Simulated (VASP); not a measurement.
A run of VASP 6.6.1:

INCAR

```
ALGO = Normal ; EDIFF = 1E-6
ENCUT = 600 ; GGA = PE
GGA_COMPAT = False ; ISIF = 2
ISMEAR = -1 ; LASPH = True
LCHARG = False ; LREAL = Auto
LWAVE = False ; NBANDS = 202
NELM = 120 ; PREC = Accurate
SIGMA = 0.01
```

KPOINTS

```
k-points
0
Gamma
  1 1 1
```

Contents of POSCAR:

```
Ga2O3
1.0
    2.5289754500      1.4601046700      4.5413080100
   -5.0579508900      2.9202093400      9.0826160100
    0.0000000000     -5.8404185800      9.0826160400
Ga O
16 24
Direct
    0.8558413500      0.4279206750      0.4279206750
    0.6441586500      0.3220793250      0.3220793250
    0.1441586500      0.0720793250      0.0720793250
    0.3558413500      0.1779206750      0.1779206750
    0.8558413500      0.4279206750      0.9279206750
    0.6441586500      0.3220793250      0.8220793250
    0.1441586500      0.0720793250      0.5720793250
    0.3558413500      0.1779206750      0.6779206750
    0.8558413500      0.9279206750      0.4279206750
    0.6441586500      0.8220793250      0.3220793250
    0.1441586500      0.5720793250      0.0720793250
    0.3558413500      0.6779206750      0.1779206750
    0.8558413500      0.9279206750      0.9279206750
    0.6441586500      0.8220793250      0.8220793250
    0.1441586500      0.5720793250      0.5720793250
    0.3558413500      0.6779206750      0.6779206750
    0.7500000000      0.2234501550      0.0265498450
    0.4469003100      0.0265498450      0.3750000000
    0.0530996900      0.3750000000      0.2234501550
    0.2500000000      0.2765498450      0.4734501550
    0.9469003100      0.1250000000      0.2765498450
    0.5530996900      0.4734501550      0.1250000000
    0.7500000000      0.2234501550      0.5265498450
    0.4469003100      0.0265498450      0.8750000000
    0.0530996900      0.3750000000      0.7234501550
    0.2500000000      0.2765498450      0.9734501550
    0.9469003100      0.1250000000      0.7765498450
    0.5530996900      0.4734501550      0.6250000000
    0.7500000000      0.7234501550      0.0265498450
    0.4469003100      0.5265498450      0.3750000000
    0.0530996900      0.8750000000      0.2234501550
    0.2500000000      0.7765498450      0.4734501550
    0.9469003100      0.6250000000      0.2765498450
    0.5530996900      0.9734501550      0.1250000000
    0.7500000000      0.7234501550      0.5265498450
    0.4469003100      0.5265498450      0.8750000000
    0.0530996900      0.8750000000      0.7234501550
    0.2500000000      0.7765498450      0.9734501550
    0.9469003100      0.6250000000      0.7765498450
    0.5530996900      0.9734501550      0.6250000000
```

Potentials or basis: VASP PAW PBE potentials, release 64 (Ga_d, O).

Run with:

```bash
$ cat potpaw_PBE.64/Ga_d/POTCAR potpaw_PBE.64/O/POTCAR > POTCAR
$ mpirun -np 1 vasp_gam > vasp.out
```

Hardware: 1 thread of Intel Xeon 8259CL (shared host).

Estimate the wall time of this run.

Run time: 13 min on 1 thread of Intel Xeon 8259CL, on a shared host, peak memory 0.74 GiB. Counts: scf iterations 16, k points 1.
